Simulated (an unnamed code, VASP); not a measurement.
**P in VASP and in the unnamed code**

```
P
1.0
     1.58121    0.91291    3.72788
    -1.58121    0.91291    3.72788
     0.00000   -1.82583    3.72788
P
2
Direct
  0.22708 0.22708 0.22708
  0.77292 0.77292 0.77292
```

Alike in both runs: task single point; functional r2SCAN; k mesh 18 × 18 × 18; occupations gaussian, width 0.15 eV; no spin polarisation.

|  | VASP | unnamed code |
| --- | --- | --- |
| version | VASP 6.6.1 | unnamed code |
| potentials or method | VASP PAW PBE potentials, release 64 (P) | scalar-relativistic, plane waves, PAW |
| plane-wave cutoff (eV) | 520 | 500 |
| valence electrons in the cell | 10 | 10 |

VASP gave:

| Property | Result |
| --- | --- |
| gap on the k mesh at the Fermi level (eV) | none |
| pressure (GPa) | 5.2 |
| traceless stress, the component that is largest in VASP (GPa) | -14.35 |
| rms of the force components (eV/Å) | 1.075 |

**Question.** Estimate the unnamed code's values.

**Answer.** gap on the k mesh at the Fermi level (eV): none; pressure (GPa): 5.9; traceless stress, the component that is largest in VASP (GPa): -14.09; rms of the force components (eV/Å): 1.000.

VASP's potentials were made for PBE, not for r2SCAN. Atom by atom the forces differ by 0.075 eV/Å (rms over components). A gap of «none» marks a metal or a gap that the smearing closes. With one functional, cell and mesh, what is left measures potentials, basis and numerics.

Cost of the runs:

|  | VASP | unnamed code |
| --- | --- | --- |
| wall time | not given | 23 s |
| run on | 1 core | 1 thread |
| processor | virtual AMD Turin | Arm Neoverse V2 |
| launch command | `mpirun -np 1 vasp_std > vasp.out` | `dft run input.yaml --threads 1 --pin off --max-ram 2560MiB --backend cpu --events-out ev --progress --plain --runs-dir out` |

Each run was timed once on a host shared with other jobs, which can slow it. A run may also have computed things that aren't shown. The unnamed code was a development build.
